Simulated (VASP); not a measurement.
Wanted: the native input for a VASP 6.6.1 run.

```
Task                   : single point
Functional             : PBE
Potentials or basis    : VASP PAW PBE potentials, release 64 (Ga_d, Sb)
Cutoff                 : 500 eV
k mesh                 : 10 × 8 × 10
Occupations            : gaussian, width 0.1 eV
Spin                   : no spin polarisation
Dipole correction      : no
Further INCAR settings : ALGO = Normal; EDIFF = 1e-06; NBANDS = 26
```

The structure of GaSb lies in POSCAR:

```
GaSb
1.0
    4.3879116304      0.0000000000      0.0000000000
    0.0000000000      6.2054441381      0.0000000000
    0.0000000000      0.0000000000      4.4013243465
Ga Sb
2 2
Direct
    0.0000000000      0.0000000000      0.0000000000
    0.5000000000      0.5000000000      0.5000000000
    0.0000000000      0.2500000000      0.5000000000
    0.5000000000      0.7500000000      0.0000000000
```

One way to write it, as run:

INCAR

```
SYSTEM = GaSb
ALGO     = Normal         ! electronic algorithm
EDIFF    = 1E-6           ! SCF threshold, eV
ENCUT    = 500            ! plane-wave cutoff, eV
GGA      = PE             ! functional
GGA_COMPAT= .FALSE.      
ISIF     = 2              ! what is computed and relaxed
ISMEAR   = 0              ! smearing method
LASPH    = .TRUE.         ! aspherical terms in the spheres
LCHARG   = .TRUE.         ! write CHGCAR
LELF     = .TRUE.         ! ELF
LREAL    = .FALSE.        ! projectors in reciprocal space
LVHAR    = .TRUE.       
LWAVE    = .FALSE.        ! write WAVECAR
NBANDS   = 26             ! bands
NELM     = 120            ! most SCF steps
PREC     = Accurate       ! precision mode
SIGMA    = 0.1            ! smearing width, eV
```

KPOINTS

```
k-points
0
G
  10 8 10
  0 0 0
```

Potentials or basis: VASP PAW PBE potentials, release 64 (Ga_d, Sb).

Run with:

```console
$ cat potpaw_PBE.64/Ga_d/POTCAR potpaw_PBE.64/Sb/POTCAR > POTCAR
$ mpirun -np 1 vasp_std > vasp.out
```

It gave:

The pressure is 0.1 GPa, the largest force is 0.019 eV/Å and the band gap on the k mesh is 0.01 eV.

Caveat: the smearing spreads over this small gap; semilocal functionals underestimate gaps, and a narrow one can read as zero; spin-orbit coupling is left out, which moves the levels of the heavy elements.

It took 8.3 min on 1 thread of Oxide Virtual Turin-like Processor (shared host), peak memory 0.52 GiB.
